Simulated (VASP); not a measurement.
Wanted: the native input for a VASP 6.6.1 run.

```
Task                    : single point
Functional              : PBE
Potentials or basis     : VASP PAW PBE potentials, release 64 (Cu, Sb)
Cutoff                  : 520 eV
k mesh                  : 7 × 7 × 7
Occupations             : gaussian, width 0.0156 eV
Spin                    : collinear spin
Starting moments        : [2.0, 0.0] μB
Hubbard terms           : Cu d U = 3.99 eV
Dipole correction       : no
k mesh for the DOS      : 11 × 11 × 11
Occupations for the DOS : tetrahedron
Further INCAR settings  : ALGO = Normal; EDIFF = 1e-06
```

The system is CuSb.

```
Cu Sb
1.0
     0.00000    2.74840    2.74840
     2.74840    0.00000    2.74840
     2.74840    2.74840    0.00000
Cu Sb
1 1
Cartesian
  0.0000 0.0000 0.0000
  2.7484 2.7484 2.7484
```

The input as run:

POSCAR

```
CuSb
1.0
    0.0000000000      2.7483980500      2.7483980500
    2.7483980500      0.0000000000      2.7483980500
    2.7483980500      2.7483980500      0.0000000000
Cu Sb
1 1
Direct
    0.0000000000      0.0000000000      0.0000000000
    0.5000000000      0.5000000000      0.5000000000
```

INCAR.step1

```
SYSTEM = CuSb
ALGO = Normal
EDIFF = 1E-6
ENCUT = 520
GGA = PE
GGA_COMPAT = .False.
ISIF = 2
ISMEAR = 0
ISPIN = 2
LASPH = .True.
LCHARG = .True.
LDAU = .True.
LDAUJ = 0 0
LDAUL = 2 -1
LDAUPRINT = 1
LDAUTYPE = 2
LDAUU = 3.99 0
LMAXMIX = 4
LORBIT = 11
LREAL = .False.
LWAVE = .False.
MAGMOM = 2 0
NBANDS = 19
NEDOS = 2001
NELM = 200
PREC = Accurate
SIGMA = 0.0156
```

KPOINTS.step1

```
k-points
0
Gamma
  7 7 7
  0 0 0
```

INCAR.step2

```
SYSTEM = CuSb
ALGO = Normal
EDIFF = 1E-6
ENCUT = 520
GGA = PE
GGA_COMPAT = .False.
ICHARG = 11
ISIF = 2
ISMEAR = -5
ISPIN = 2
LASPH = .True.
LCHARG = .False.
LDAU = .True.
LDAUJ = 0 0
LDAUL = 2 -1
LDAUPRINT = 1
LDAUTYPE = 2
LDAUU = 3.99 0
LMAXMIX = 4
LORBIT = 11
LREAL = .False.
LWAVE = .False.
MAGMOM = 2 0
NEDOS = 2001
NELM = 200
PREC = Accurate
SIGMA = 0.0156
```

KPOINTS.step2

```
k-points
0
Gamma
  11 11 11
  0 0 0
```

Potentials or basis: VASP PAW PBE potentials, release 64 (Cu, Sb).

The run is started by

```bash
$ cat potpaw_PBE.64/Cu/POTCAR potpaw_PBE.64/Sb/POTCAR > POTCAR
$ cp INCAR.step1 INCAR
$ cp KPOINTS.step1 KPOINTS
$ mpirun -np 1 vasp_std > vasp.out
$ cp INCAR.step2 INCAR
$ cp KPOINTS.step2 KPOINTS
$ mpirun -np 1 vasp_std > vasp.out
```

It gave:

```
Net moment                                            : 0.13 μB per cell
Valence electrons inside the program's atomic spheres : Cu 10.02; Sb 2.36
```

Caveat: a moment this small can come from the mesh or the smearing; the U is typed as a test and isn't derived for this compound.

Run time: 51 s on 1 thread of Intel Xeon 8481C, with other jobs on the host, peak memory 0.22 GiB.
